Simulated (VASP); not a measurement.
**CoW3: single point with PBEsol**

Crystal: CoW3.

```
CELL_PARAMETERS angstrom
3.85824 0.00000 0.00000
0.00000 3.74250 0.00000
0.00000 0.00000 3.85824
ATOMIC_POSITIONS crystal
Co 0.00000 0.00000 0.00000
W 0.00000 0.50000 0.50000
W 0.50000 0.00000 0.50000
W 0.50000 0.50000 0.00000
```

This cell differs from its parent crystal: strain -0.0300 x Voigt [0, 1, 0, 0, 0, 0].

```yaml
Program: VASP 6.6.1
Task: single point
Functional: PBEsol
Potentials_or_basis: VASP PAW PBE potentials, release 64 (Co, W_sv)
Cutoff: 520 eV
k_mesh: 12 × 12 × 12
Occupations: gaussian, width 0.15 eV
Spin: no spin polarisation
Dipole_correction: no
Further_INCAR_settings: ALGO = Fast; EDIFF = 1e-07; NBANDS = 34
```

| Item | Value |
| --- | --- |
| Pressure | 10.5 GPa |
| Band gap on the k mesh | zero (an odd number of electrons rules out a gap without spin polarisation) |

Stress tensor (GPa, compression positive):
```
10.16  0.00  0.00
 0.00 11.08  0.00
 0.00  0.00 10.16
```

Levels at points of the mesh, in eV from the Fermi level:
```csv
k point,band 22,band 23,band 24,band 25,band 26,band 27,band 28,band 29
"(0.00, 0.00, 0.00)",-0.98,0.32,0.53,3.08,3.11,3.11,3.15,3.15
"(0.50, 0.00, 0.00)",-1.98,-1.16,-0.11,0.30,0.32,0.56,1.08,1.90
"(0.00, 0.50, 0.00)",-2.05,-1.02,0.18,0.18,0.36,0.89,0.97,1.78
"(0.50, 0.50, 0.00)",-2.17,-2.17,-1.93,-1.01,0.62,0.62,1.08,1.11
"(0.50, 0.00, 0.50)",-2.02,-2.02,-1.96,-1.05,0.57,0.57,0.93,0.93
"(0.50, 0.50, 0.50)",-1.20,-0.73,-0.73,0.57,0.60,0.60,1.42,2.51
```

Run time: 13 min on 1 thread of Intel Xeon 8259CL (shared host), peak memory 0.4 GiB.

Caveat: the cell differs from its parent crystal (strain -0.0300 x Voigt [0, 1, 0, 0, 0, 0]); the cell stands under pressure; the PAW data sets were made with another functional, which shifts forces and pressure a little; spin-orbit coupling is left out, which moves the levels of the heavy elements; the run has no spin polarisation. Spin polarisation is off, so any magnetic state and its effect on volume and gap are missing.
